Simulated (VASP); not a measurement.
Runs of VASP 6.6.1 on AgBr. The structure is that of space group Fm-3m (No. 225), or close to it. The cells are those of the table. 

```tsv
task	cell	cutoff (eV)	gap on the mesh (eV)	pressure (GPa)
electric field gradients	a = 4.102, b = 4.102, c = 4.081 Å, angles 60.2, 60.2, 59.7°, 2 atoms	400	0.55	(a)
single point	a = 4.102 Å, angles 59.3°, 2 atoms	500	0.57	(c)
electric field gradients	a = 4.123, b = 4.123, c = 4.163 Å, angles 59.7, 59.7, 60.7°, 2 atoms	400	0.54	-3.9
electric field gradients	a = 4.102, b = 4.102, c = 4.122 Å, angles 59.8, 59.8, 60.3°, 2 atoms	400	0.56	(b)
```

Alike in all rows: level PBEsol; potentials or basis VASP PAW PBE potentials, release 64 (Ag, Br); no spin polarisation; k mesh 7 × 7 × 7; smearing fermi-dirac 0.02 eV.

Fill in the values left out.

(a) -2.9; (b) -3.3; (c) -2.4.

Caveats: semilocal functionals underestimate gaps, and a narrow one can read as zero; the PAW data sets were made with another functional, which shifts forces and pressure a little; the cell stands under tension (at least some runs).

A k mesh can miss the band edges, and the runs leave out spin-orbit coupling on Ag, Br.

Time and hardware: 4 timed runs behind this (inputs of 2 atoms) took 24 to 41 s of wall time each, on one MPI rank of Intel Xeon 8259CL. Of these: PBEsol single point, 28 s. Launch command: `mpirun -np 1 vasp_std > vasp.out`. The hosts were shared with other jobs, which can slow a run.
